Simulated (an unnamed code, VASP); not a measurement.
**One calculation of Li2O, two programs**

```xyz
3
Lattice="0.0000 2.2459 2.2459 2.2459 0.0000 2.2459 2.2459 2.2459 0.0000" Properties=species:S:1:pos:R:3 pbc="T T T"
Li    1.1230    1.1230    1.1230
Li    3.3689    3.3689    3.3689
O     0.0000    0.0000    0.0000
```

Alike in both runs: functional LDA; k mesh 8 × 8 × 8; occupations gaussian, width 0.02 eV; no spin polarisation.

The unnamed code relaxed the structure, and its values are those at the end. VASP's run is a single point on that final structure, the one shown.

|  | VASP | unnamed code |
| --- | --- | --- |
| version | VASP 6.6.1 | unnamed code |
| potentials or method | VASP PAW LDA potentials, release 64 (Li_sv, O), cutoff 750 eV | scalar-relativistic, plane waves, PAW |
| valence electrons in the cell | 12 | 12 |

```tsv
	VASP	unnamed code	unnamed code less VASP
gap on the k mesh at the Fermi level (eV)	4.95	4.96	+0.013
least direct gap on the mesh (eV)	5.89	5.89	-0.003
pressure (GPa)	-0.2	0.0	+0.15
```

LDA's correlation is that of Perdew and Zunger in VASP and of Perdew and Wang (1992) in the unnamed code.

How long it took:

- unnamed code: 4.2 s of wall time on 2 threads of an Intel Xeon Platinum 8375C (Ice Lake), started by `dft run input.yaml --threads 2 --pin off --max-ram 5120MiB --backend cpu --events-out ev --progress --plain --runs-dir out`.

Each run was timed once on a shared host, so it is rough. The unnamed code's time covers its whole relaxation, of 8 steps. The unnamed code was a development build.
